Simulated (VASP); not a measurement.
ZnSnP2:

```
CELL_PARAMETERS angstrom
-2.82375 2.82375 5.66217
2.82375 -2.82375 5.66217
2.82375 2.82375 -5.66217
ATOMIC_POSITIONS crystal
Zn 0.75000 0.25000 0.50000
Zn 0.00000 0.00000 0.00000
Sn 0.25000 0.75000 0.50000
Sn 0.50000 0.50000 0.00000
P 0.37500 0.35362 0.47862
P 0.64638 0.12500 0.02138
P 0.10362 0.62500 0.97862
P 0.87500 0.89638 0.52138
```

| Item | Value |
| --- | --- |
| Program | VASP 6.6.1 |
| Task | relaxation of cell and atoms |
| Functional | PBE |
| Potentials or basis | VASP PAW PBE potentials, release 64 (Zn, Sn_d, P) |
| Cutoff | 500 eV |
| k mesh | 8 × 8 × 8 |
| Occupations | gaussian, width 0.02 eV |
| Spin | no spin polarisation |

At the start: pressure 2.1 GPa; volume 22.57 Å³/atom.

Question: Where does the relaxation end?

Answer: Over 5 steps the energy falls by 4.3 meV/atom and the volume is 23.24 Å³/atom (+3.0 %); space group I-42d (No. 122, to 0.1 Å) before and after.

The path:
| step | energy change (eV) | largest force (eV/Å) | pressure (GPa) | volume (Å³) |
| --- | --- | --- | --- | --- |
| 1 | 0.0000 | 0.0878 | 2.10 | 180.59 |
| 2 | -0.0278 | 0.0457 | -0.86 | 188.45 |
| 3 | -0.0347 | 0.0065 | 0.01 | 185.95 |
| 4 | -0.0347 | 0.0082 | -0.03 | 186.06 |
| 5 | -0.0348 | 0.0031 | 0.02 | 185.93 |

Final structure:
```xyz
8
Lattice="-2.8514 2.8514 5.7170 2.8514 -2.8514 5.7170 2.8514 2.8514 -5.7170" Properties=species:S:1:pos:R:3 pbc="T T T"
Zn    0.0000    2.8514    2.8585
Zn    0.0000    0.0000    0.0000
Sn    2.8514    0.0000    2.8585
Sn    0.0000    0.0000    5.7170
P     1.3012    1.4257    1.4293
P    -1.4257    1.5502    4.2878
P     4.2771    1.3012   -1.4293
P     1.5502    1.4257    7.1463
```

Timing: the PBE cell relaxation behind this (8 atoms in its input) needed 26 min on one MPI rank of Intel Xeon 6975P-C (Granite Rapids). The command was `mpirun -np 1 vasp_std > vasp.out`. The host was shared with other jobs, which can slow a run.
